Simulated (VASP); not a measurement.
Wanted: the native input for a VASP 6.6.1 run.

```yaml
Task: single point
Functional: PBEsol
Potentials_or_basis: VASP PAW PBE potentials, release 64 (Al)
Cutoff: 500 eV
k_mesh: 20 × 20 × 20
Occupations: gaussian, width 0.15 eV
Spin: no spin polarisation
Dipole_correction: no
Further_INCAR_settings: ALGO = Normal; EDIFF = 1e-06; NBANDS = 8
```

The structure of Al lies in POSCAR:

```
Al
1.0
    0.0000000000      2.1251790000      1.9733805000
    2.1251790000      0.0000000000      1.9733805000
    2.1251790000      2.1251790000      0.0000000000
Al
1
Direct
    0.0000000000      0.0000000000      0.0000000000
```

This cell differs from its parent crystal: strain +0.050 along x and y, -0.025 along z.

The input as run:

INCAR

```
SYSTEM = Al
PREC = Accurate ; ENCUT = 500
EDIFF = 1E-6 ; ISMEAR = 0
SIGMA = 0.15 ; LREAL = .False.
LASPH = .True. ; NELM = 120
ALGO = Normal ; ISIF = 2
LWAVE = .False. ; LCHARG = .False.
GGA = PS ; NBANDS = 8
GGA_COMPAT = .False.
```

KPOINTS

```
Automatic mesh
0
Gamma
  20 20 20
  0 0 0
```

Potentials or basis: VASP PAW PBE potentials, release 64 (Al).

Run with:

```console
$ cat potpaw_PBE.64/Al/POTCAR > POTCAR
$ mpirun -np 1 vasp_std > vasp.out
```

Results of the run:

```yaml
Pressure: -6.1 GPa
Band_gap_on_the_k_mesh: zero (an odd number of electrons rules out a gap without spin polarisation)
```

Caveat: the cell differs from its parent crystal (strain +0.050 along x and y, -0.025 along z); the cell stands under tension; the PAW data sets were made with another functional, which shifts forces and pressure a little.

Run time: 42 s on 1 thread of Intel Xeon 8481C, on a shared host, peak memory 0.19 GiB.
